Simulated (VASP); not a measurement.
# Pt (P6_3/mmc) in VASP: a series of runs

The runs below take Pt through single point, relaxation of cell and atoms, with r2SCAN.

Everything below comes from runs of VASP 6.6.1. Logs are shortened: lines on timing, memory, paths and dates and some standing lists are left out, and cuts for length are marked.

## Step 1: The cell of the first run

It takes space group P6_3/mmc (No. 194, hexagonal). The conventional cell has a = 2.732 Å, b = 2.732 Å, c = 4.769 Å, α = 90.00°, β = 90.00°, γ = 120.00°. Pt (site symmetry -6m2) has 12 Pt at 2.73 to 2.86 Å within 3.6 Å.

This isn't the form of Pt at room conditions, which is fcc.

## Step 2: Single point, r2SCAN

Input file POSCAR:

```
Pt
1.0
    2.7321372927      0.0000000000      0.0000000000
   -1.3660686464      2.3661003021      0.0000000000
    0.0000000000      0.0000000000      4.7693167257
Pt
2
Direct
    0.6666666667      0.3333333333      0.7500000000
    0.3333333333      0.6666666667      0.2500000000
```

Input file INCAR.step1:

```
PREC = Accurate ; ENCUT = 520
ISMEAR = 0 ; SIGMA = 0.1
LREAL = False ; LASPH = True
NELM = 100 ; NBANDS = 17
GGA = PE ; ALGO = Normal
EDIFF = 1E-4 ; LWAVE = True
LCHARG = False
```

Input file INCAR.step2:

```
PREC = Accurate ; ENCUT = 520
EDIFF = 1E-6 ; ISMEAR = 0
SIGMA = 0.1 ; LREAL = False
LASPH = True ; NELM = 100
ALGO = Normal ; ISIF = 2
LWAVE = False ; LCHARG = True
METAGGA = R2SCAN ; LMIXTAU = True
LELF = True ; LVHAR = True
NBANDS = 17 ; ISTART = 1
```

Input file KPOINTS:

```
Automatic mesh
0
Gamma
  9 9 4
```

Potentials or basis: VASP PAW PBE potentials, release 64 (Pt).

Command:

```bash
$ cat potpaw_PBE.64/Pt/POTCAR > POTCAR
$ cp INCAR.step1 INCAR
$ mpirun -np 1 vasp_std > vasp.out
$ cp INCAR.step2 INCAR
$ mpirun -np 1 vasp_std > vasp.out
```

OUTCAR:

```text
PREC = Accurate
   ENCUT = 520
   EDIFF = 1E-6
   ISMEAR = 0
   LREAL = False
   LASPH = True
   NELM = 100
   ISIF = 2
   METAGGA = R2SCAN
   ISTART = 1

 ion  position               nearest neighbor table
   1  0.667  0.333  0.750-   2 2.86   2 2.86   2 2.86   2 2.86   2 2.86   2 2.86
   2  0.333  0.667  0.250-   1 2.86   1 2.86   1 2.86   1 2.86   1 2.86   1 2.86

  LATTYP: Found a hexagonal cell.
 ALAT       =     2.7321372927
 C/A-ratio  =     1.7456358209

  Lattice vectors:

 A1 = (   2.7321372927,   0.0000000000,   0.0000000000)
 A2 = (  -1.3660686464,   2.3661003021,   0.0000000000)
 A3 = (   0.0000000000,   0.0000000000,   4.7693167257)

Analysis of symmetry for initial positions (statically):
=====================================================================
 Subroutine PRICEL returns:
 Original cell was already a primitive cell.

 Routine SETGRP: Setting up the symmetry group for a
 hexagonal supercell.

 Subroutine GETGRP returns: Found 24 space group operations
 (whereof 12 operations were pure point group operations)
 out of a pool of 24 trial point group operations.

The static configuration has the point symmetry D_3d.
 The point group associated with its full space group is D_6h.

Analysis of symmetry for dynamics (positions and initial velocities):
=====================================================================
 Subroutine PRICEL returns:
 Original cell was already a primitive cell.

 Routine SETGRP: Setting up the symmetry group for a
 hexagonal supercell.

 Subroutine GETGRP returns: Found 24 space group operations
 (whereof 12 operations were pure point group operations)
 out of a pool of 24 trial point group operations.

The dynamic configuration has the point symmetry D_3d.
 The point group associated with its full space group is D_6h.

 Subroutine INISYM returns: Found 24 space group operations
 (whereof 12 operations are pure point group operations),
 and found     1 'primitive' translations

----------------------------------------------------------------------------------------

                                     Primitive cell

  volume of cell :      30.8313

  direct lattice vectors                    reciprocal lattice vectors
     2.732137293  0.000000000  0.000000000     0.366013817  0.211318176  0.000000000
    -1.366068646  2.366100302  0.000000000     0.000000000  0.422636352  0.000000000
     0.000000000  0.000000000  4.769316726     0.000000000  0.000000000  0.209673640

  length of vectors
     2.732137293  2.732137293  4.769316726     0.422636352  0.422636352  0.209673640

  position of ions in fractional coordinates (direct lattice)
     0.666666667  0.333333333  0.750000000
     0.333333333  0.666666667  0.250000000

  ion indices of the primitive-cell ions
   primitive index   ion index
                 1           1
                 2           2

----------------------------------------------------------------------------------------

 KPOINTS: Automatic mesh

Automatic generation of k-mesh.
 Grid dimensions read from file:
 generate k-points for:    9    9    4

 Generating k-lattice:

  Cartesian coordinates                     Fractional coordinates (reciprocal lattice)
     0.040668202  0.023479797  0.000000000     0.111111111 -0.000000000  0.000000000
     0.000000000  0.046959595  0.000000000     0.000000000  0.111111111  0.000000000
     0.000000000  0.000000000  0.052418410     0.000000000  0.000000000  0.250000000

  Length of vectors
     0.046959595  0.046959595  0.052418410

  Shift w.r.t. Gamma in fractional coordinates (k-lattice)
     0.000000000  0.000000000  0.000000000

 Subroutine IBZKPT returns following result:
 ===========================================

 Found     36 irreducible k-points:

 Following reciprocal coordinates:
            Coordinates               Weight
  0.000000  0.000000  0.000000      1.000000
  0.111111  0.000000  0.000000      6.000000
  0.222222  0.000000  0.000000      6.000000
  0.333333  0.000000  0.000000      6.000000
  0.444444  0.000000  0.000000      6.000000
  0.111111  0.111111  0.000000      6.000000
[... 16 lines left out ...]
  0.333333  0.222222  0.250000     24.000000
  0.333333  0.333333  0.250000      4.000000
 [... further k-points ...]
   k-points           NKPTS =     36   k-points in BZ     NKDIM =     36   number of bands    NBANDS=     17
   number of dos      NEDOS =    301   number of ions     NIONS =      2
   total plane-waves  NPLWV =  14400
   dimension x,y,z NGX =    20 NGY =   20 NGZ =   36
   dimension x,y,z NGXF=    40 NGYF=   40 NGZF=   72
   ions per type =               2
   NGX,Y,Z   is equivalent  to a cutoff of  12.17, 12.17, 12.55 a.u.
   NGXF,Y,Z  is equivalent  to a cutoff of  24.34, 24.34, 25.10 a.u.
 SYSTEM =  unknown system
   PREC   = accura    normal or accurate (medium, high low for compatibility)
   ISTART =      1    job   : 0-new  1-cont  2-samecut
   ICHARG =      0    charge: 1-file 2-atom 10-const
   ISPIN  =      1    spin polarized calculation?
   LNONCOLLINEAR =      F non collinear calculations
   LSORBIT =      F    spin-orbit coupling
   LASPH  =      T    aspherical Exc in radial PAW
   ENCUT  =  520.0 eV  38.22 Ry    6.18 a.u.   5.08  5.08  8.87*2*pi/ulx,y,z
   NELM   =    100;   NELMIN=  2; NELMDL=  0     # of ELM steps
   EDIFF  = 0.1E-05   stopping-criterion for ELM
   LREAL  =      F    real-space projection
   EDIFFG = 0.1E-04   stopping-criterion for IOM
   NSW    =      0    number of steps for IOM
   IBRION =     -1    ionic relax: 0-MD 1-quasi-New 2-CG
   NFREE  =      0    steps in history (QN), initial steepest desc. (CG)
   ISIF   =      2    stress and relaxation
   ISYM   =      2    0-nonsym 1-usesym 2-fastsym
   POTIM  = 0.5000    time-step for ionic-motion
   TEBEG  =    0.0;   TEEND  =   0.0 temperature during run
   PSTRESS=    0.0 pullay stress
   NELECT =      20.0000    total number of electrons
   NUPDOWN=      -1.0000    fix difference up-down
   EMIN   =  10.00;   EMAX   =-10.00  energy-range for DOS
   EFERMI =   0.00;   METHOD = LEGACY
   ISMEAR =     0;   SIGMA  =   0.10  broadening in eV -4-tet -1-fermi 0-gaus
   EFERMI_NEDOS =   21; number of points for ismear=-14 and -15
   IALGO  =     38    algorithm
   IMIX   =      4    mixing-type and parameters
     AMIX     =   0.40;   BMIX     =  1.00
     AMIX_MAG =   1.60;   BMIX_MAG =  1.00
  volume/ion in A,a.u.               =      15.42       104.03
  Fermi-wavevector in a.u.,A,eV,Ry     =   1.417167  2.678056 27.325410  2.008361
  Thomas-Fermi vector in A             =   2.538425
   LORBIT       =      0    0 simple, 1 ext, 2 COOP (PROOUT), +10 PAW based schemes
   METAGGA = R2SCAN    functional components
   LHFCALC =     F    Hartree Fock is set to
   AEXX    =    0.0000 exact exchange contribution
   IVDW    =     0    specifies the selected vdW correction
   LEPSILON=     F    determine dielectric tensor
   LRPA    =     F    only Hartree local field effects (RPA)
 non-spin polarized calculation
 Gauss-broadening in eV      SIGMA  =   0.10
  energy-cutoff  :      520.00
  volume of cell :       30.83
 maximum number of plane-waves:       847
   NGX = 11   NGY = 11   NGZ = 17

 number of electron      20.0000000 magnetization

 Free energy of the ion-electron system (eV)
  ---------------------------------------------------
  ext. energy  EPLUGINS =         0.00000000
  ---------------------------------------------------
  free energy    TOTEN  =      -102.88156373 eV

  energy without entropy =     -102.85825686  energy(sigma->0) =     -102.86991029

 E-fermi :  10.5514     XC(G=0): -14.4685

 val. band max:       10.5336370525   @ k =   0.3333   0.1111   0.5000
 cond. band min:      10.6240486608   @ k =   0.2222   0.2222   0.5000
 fundamental gap:      0.0904116082
 Fermi energy:        10.5513916423

 k-point     1 :       0.0000    0.0000    0.0000
  band No.  band energies     occupation
      1       0.3558      2.00000
      2       3.0167      2.00000
      3       6.3129      2.00000
      4       6.8896      2.00000
      5       6.8896      2.00000
      6       7.2690      2.00000
[... 9 lines left out ...]
     16      28.7957      0.00000
     17      33.0115      0.00000

 k-point     2 :       0.1111    0.0000    0.0000
  band No.  band energies     occupation
      1       0.8299      2.00000
      2       3.4467      2.00000
      3       6.2349      2.00000
      4       6.8822      2.00000
      5       7.0938      2.00000
      6       7.2576      2.00000
[... 9 lines left out ...]
     16      29.2097      0.00000
     17      31.0972      0.00000

 k-point     3 :       0.2222    0.0000    0.0000
  band No.  band energies     occupation
      1       2.0746      2.00000
      2       4.2544      2.00000
      3       6.0735      2.00000
      4       6.2771      2.00000
      5       6.4934      2.00000
      6       7.7591      2.00000
[... 9 lines left out ...]
     16      28.2660      0.00000
     17      29.9315      0.00000

 k-point     4 :       0.3333    0.0000    0.0000
  band No.  band energies     occupation
      1       3.3356      2.00000
      2       4.1304      2.00000
      3       5.1434      2.00000
      4       6.4586      2.00000
      5       7.0605      2.00000
      6       7.2994      2.00000
[... 9 lines left out ...]
     16      26.3163      0.00000
     17      27.0165      0.00000
[... 343 lines left out ...]
      1       4.4483      2.00000
      2       4.7943      2.00000
      3       5.3843      2.00000
      4       5.7919      2.00000
      5       6.7700      2.00000
      6       6.7701      2.00000
[... 9 lines left out ...]
     16      25.2385      0.00000
     17      26.1363      0.00000

 k-point    23 :       0.3333    0.2222    0.2500
  band No.  band energies     occupation
      1       4.4756      2.00000
      2       5.1492      2.00000
      3       5.3108      2.00000
      4       5.8800      2.00000
      5       6.3888      2.00000
      6       7.3465      2.00000
[... 9 lines left out ...]
     16      24.1864      0.00000
     17      25.5663      0.00000

 k-point    24 :       0.3333    0.3333    0.2500
  band No.  band energies     occupation
      1       5.1427      2.00000
      2       5.3218      2.00000
      3       5.3218      2.00000
      4       6.0460      2.00000
      5       6.6407      2.00000
      6       6.6407      2.00000
[... 9 lines left out ...]
     16      21.9963      0.00000
     17      27.1780      0.00000

 [... further k-points ...]
[... 5 lines left out ...]
  --------------------------------------------------------------------------------------
  -------------------------------------------------------------------------------------
  Total        0.1436311      0.1436311      0.1357930     -0.0000000      0.0000000      0.0000000
  in kB        7.4639230      7.4639230      7.0566114     -0.0000000      0.0000000      0.0000000
  external PRESSURE =       7.3281525 kB  Pullay stress =       0.0000000 kB

 VOLUME and BASIS-vectors are now :
 -----------------------------------------------------------------------------
  energy-cutoff  :      520.00
  volume of cell :       30.83
      direct lattice vectors                 reciprocal lattice vectors
     2.732137293  0.000000000  0.000000000     0.366013817  0.211318176  0.000000000
    -1.366068646  2.366100302  0.000000000     0.000000000  0.422636352  0.000000000
     0.000000000  0.000000000  4.769316726     0.000000000  0.000000000  0.209673640

 POSITION                                       TOTAL-FORCE (eV/Angst)
 -----------------------------------------------------------------------------------
      1.36607      0.78870      3.57699         0.000000      0.000000      0.000000
     -0.00000      1.57740      1.19233        -0.000000      0.000000      0.000000
 -----------------------------------------------------------------------------------
    total drift:                               -0.000000      0.000000     -0.000000

  FREE ENERGIE OF THE ION-ELECTRON SYSTEM (eV)
  ---------------------------------------------------
  free  energy   TOTEN  =      -102.8815637257 eV

  energy  without entropy=     -102.8582568585  energy(sigma->0) =     -102.86991029
```

Wall time 25 s (1 thread of Intel Xeon 6975P-C (Granite Rapids), shared host); peak memory 0.15 GiB.

What came out:

```
Free energy            : -102.8816 eV
Pressure               : 0.7 GPa
Band gap on the k mesh : zero (bands 10 and 11 overlap by 1.29 eV)
```

Caveat: the PAW data sets were made with another functional, which shifts forces and pressure a little; spin-orbit coupling is left out, which moves the levels of the heavy elements.

## Step 3: Relaxation of cell and atoms, r2SCAN

This run uses another cell than the first one, of 15.81 Å³/atom.

Input file POSCAR:

```
Pt
1.0
    2.7606656158      0.0000000000      0.0000000000
   -1.3803328079      2.3908065546      0.0000000000
    0.0000000000      0.0000000000      4.7921340000
Pt
2
Direct
    0.6666666700      0.3333333300      0.7500000000
    0.3333333300      0.6666666700      0.2500000000
```

Input file INCAR.step1:

```
SYSTEM = Pt
PREC     = Accurate       ! precision mode
ENCUT    = 600            ! plane-wave cutoff, eV
ISMEAR   = 0              ! smearing method
SIGMA    = 0.1            ! smearing width, eV
LREAL    = .FALSE.        ! projectors in reciprocal space
LASPH    = .TRUE.         ! aspherical terms in the spheres
NELM     = 60             ! most SCF steps
GGA      = PE             ! functional
ALGO     = Normal         ! electronic algorithm
EDIFF    = 1E-4           ! SCF threshold, eV
LWAVE    = .TRUE.         ! write WAVECAR
LCHARG   = .FALSE.        ! write CHGCAR
```

Input file INCAR.step2:

```
SYSTEM = Pt
PREC     = Accurate       ! precision mode
ENCUT    = 600            ! plane-wave cutoff, eV
EDIFF    = 1E-7           ! SCF threshold, eV
ISMEAR   = 0              ! smearing method
SIGMA    = 0.1            ! smearing width, eV
LREAL    = .FALSE.        ! projectors in reciprocal space
LASPH    = .TRUE.         ! aspherical terms in the spheres
NELM     = 60             ! most SCF steps
ALGO     = Normal         ! electronic algorithm
ISIF     = 3              ! what is computed and relaxed
LWAVE    = .FALSE.        ! write WAVECAR
LCHARG   = .FALSE.        ! write CHGCAR
METAGGA  = R2SCAN         ! meta-GGA
LMIXTAU  = .TRUE.       
IBRION   = 2              ! ionic algorithm
NSW      = 90             ! ionic steps
EDIFFG   = -0.04          ! ionic threshold
ISTART   = 1
```

Input file KPOINTS:

```
regular mesh
0
G
  9 9 4
  0 0 0
```

Potentials or basis: VASP PAW PBE potentials, release 64 (Pt).

Command:

```bash
$ cat potpaw_PBE.64/Pt/POTCAR > POTCAR
$ cp INCAR.step1 INCAR
$ mpirun -np 1 vasp_std > vasp.out
$ cp INCAR.step2 INCAR
$ mpirun -np 1 vasp_std > vasp.out
```

OUTCAR:

```text
SYSTEM = Pt
   PREC = Accurate
   ENCUT = 600
   EDIFF = 1E-7
   ISMEAR = 0
   LREAL = .FALSE.
   LASPH = .TRUE.
   NELM = 60
   ISIF = 3
   METAGGA = R2SCAN
   IBRION = 2
   NSW = 90
   EDIFFG = -0.04
   ISTART = 1

 ion  position               nearest neighbor table
   1  0.667  0.333  0.750-   2 2.88   2 2.88   2 2.88   2 2.88   2 2.88   2 2.88
   2  0.333  0.667  0.250-   1 2.88   1 2.88   1 2.88   1 2.88   1 2.88   1 2.88

  LATTYP: Found a hexagonal cell.
 ALAT       =     2.7606656158
 C/A-ratio  =     1.7358618054

  Lattice vectors:

 A1 = (   2.7606656158,   0.0000000000,   0.0000000000)
 A2 = (  -1.3803328079,   2.3908065546,   0.0000000000)
 A3 = (   0.0000000000,   0.0000000000,   4.7921340000)

Analysis of symmetry for initial positions (statically):
[... 372 lines left out ...]
 Fermi energy:        10.5040335503

 k-point     1 :       0.0000    0.0000    0.0000
  band No.  band energies     occupation
      1       0.3376      2.00000
      2       2.9946      2.00000
      3       6.2812      2.00000
      4       6.8571      2.00000
      5       6.8571      2.00000
      6       7.2342      2.00000
      7       7.2342      2.00000
      8       8.5813      2.00000
      9       8.5813      2.00000
     10       9.8504      2.00000
     11      10.2358      1.99985
     12      10.2358      1.99985
     13      15.5195      0.00000
     14      26.6019      0.00000
[... 377 lines left out ...]
      1       5.1195      2.00000
      2       5.2966      2.00000
      3       5.2966      2.00000
      4       6.0176      2.00000
      5       6.6095      2.00000
      6       6.6095      2.00000
      7       7.6986      2.00000
      8       8.9043      2.00000
      9      10.0547      2.00000
     10      10.0547      2.00000
     11      15.9044      0.00000
     12      15.9044      0.00000
     13      17.9308      0.00000
     14      20.3610      0.00000

 [... further k-points ...]
[... 5 lines left out ...]
  --------------------------------------------------------------------------------------
  -------------------------------------------------------------------------------------
  Total        0.0259183      0.0259183      0.0270241      0.0000000     -0.0000000      0.0000000
  in kB        1.3434704      1.3434704      1.4007904      0.0000000     -0.0000000      0.0000000
  external PRESSURE =       1.3625770 kB  Pullay stress =       0.0000000 kB
[... 17 lines left out ...]
  FREE ENERGIE OF THE ION-ELECTRON SYSTEM (eV)
  ---------------------------------------------------
  free  energy   TOTEN  =      -102.8800687982 eV

  energy  without entropy=     -102.8567121239  energy(sigma->0) =     -102.86839046

 reached required accuracy - stopping structural energy minimisation
```

OUTCAR.step1:

```text
SYSTEM = Pt
   PREC = Accurate
   ENCUT = 600
   ISMEAR = 0
   LREAL = .FALSE.
   LASPH = .TRUE.
[... 633 lines left out ...]
      1.38033      0.79694      3.59410        -0.000000     -0.000000      0.000000
     -0.00000      1.59387      1.19803         0.000000      0.000000      0.000000
 -----------------------------------------------------------------------------------
    total drift:                               -0.000001      0.000001     -0.000000

  FREE ENERGIE OF THE ION-ELECTRON SYSTEM (eV)
  ---------------------------------------------------
  free  energy   TOTEN  =       -12.0848727676 eV

  energy  without entropy=      -12.0602493517  energy(sigma->0) =      -12.07256106
```

Run time: 2 min. Hardware: 1 thread of Intel Xeon 6975P-C (Granite Rapids), shared host; peak memory 0.18 GiB.

Results:

```yaml
Free_energy: -102.8801 eV
Relaxed_volume: 15.45 Å³/atom
Relaxed_cell: a = 2.734 Å, b = 2.734 Å, c = 4.774 Å, α = 90.00°, β = 90.00°, γ = 120.00°
Space_group_after_relaxing_to_0.1_Å: P6_3/mmc (No. 194)
Energy_gained_by_relaxing: 7.0 meV/atom
Ionic_steps: 6
Pressure_after_relaxing: 0.1 GPa
Band_gap_on_the_k_mesh: zero (bands 10 and 11 overlap by 1.29 eV)
```

Step by step:
```tsv
step	energy change (eV)	largest force (eV/Å)	pressure (GPa)	volume (Å³)
1	0.0000	0.0000	-5.79	31.63
2	0.0925	0.0000	19.60	29.08
3	-0.0139	0.0000	-0.07	30.92
4	-0.0139	0.0000	0.05	30.91
5	-0.0139	0.0000	0.18	30.90
6	-0.0140	0.0000	0.14	30.91
```

Final structure:
```
CELL_PARAMETERS angstrom
2.73418 0.00000 0.00000
-1.36709 2.36787 0.00000
0.00000 0.00000 4.77426
ATOMIC_POSITIONS crystal
Pt 0.66667 0.33333 0.75000
Pt 0.33333 0.66667 0.25000
```

Caveat: the PAW data sets were made with another functional, which shifts forces and pressure a little; spin-orbit coupling is left out, which moves the levels of the heavy elements.

The gap in the log of VASP goes by the Fermi energy; the results here count the filled bands.